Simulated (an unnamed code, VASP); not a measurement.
# Two plane-wave programs on SiGe4

```
Si Ge
1.0
     2.43361   -3.78258    0.00000
     2.43361    3.78258    0.00000
     0.00000    0.00000    3.65465
Si Ge
1 4
Direct
  0.00000 0.00000 0.00000
  0.50000 0.50000 0.78504
  0.50000 0.50000 0.21496
  0.63232 0.36768 0.00000
  0.36768 0.63232 0.00000
```

Alike in both runs: task relaxation of cell and atoms; functional PBE; k mesh 4 × 4 × 6; occupations gaussian, width 0.1 eV; no spin polarisation.

|  | VASP | unnamed code |
| --- | --- | --- |
| version | VASP 6.6.1 | unnamed code |
| potentials or method | VASP PAW PBE potentials, release 64 (Si, Ge_d), cutoff 600 eV | scalar-relativistic, plane waves, PAW |
| valence electrons in the cell | 60 | 60 |

The unnamed code gave:

| Quantity | Value |
| --- | --- |
| gap on the k mesh at the Fermi level, each at its own relaxed structure (eV) | none |
| relaxed volume (Å³/atom) | 26.73 |
| relaxed cell length with the largest relative difference (Å) | 5.541 |

Task: What did VASP give for the same quantities?

Result: gap on the k mesh at the Fermi level, each at its own relaxed structure (eV): none; relaxed volume (Å³/atom): 26.40; relaxed cell length with the largest relative difference (Å): 5.450.

A gap of «none» marks a metal or a gap that the smearing closes.

The k mesh is coarse, so the values compare programs but aren't converged. Noted on VASP's run: the volume moved by over 15 %.

Cost of the runs:

|  | VASP | unnamed code |
| --- | --- | --- |
| wall time | not given | 151 s |
| run on | 1 core | 1 thread |
| processor | Intel Xeon Platinum 8259CL (Skylake/Cascade Lake) | Arm Neoverse V2 |
| launch command | `mpirun -np 1 vasp_std > vasp.out` | `dft run input.yaml --threads 1 --pin off --max-ram 2560MiB --backend cpu --events-out ev --progress --plain --runs-dir out` |

Each time is that of a single run on a shared host, so it is rough. The unnamed code's time covers its whole relaxation, of 27 steps. The unnamed code was a development build. These times show the scale of the cost.
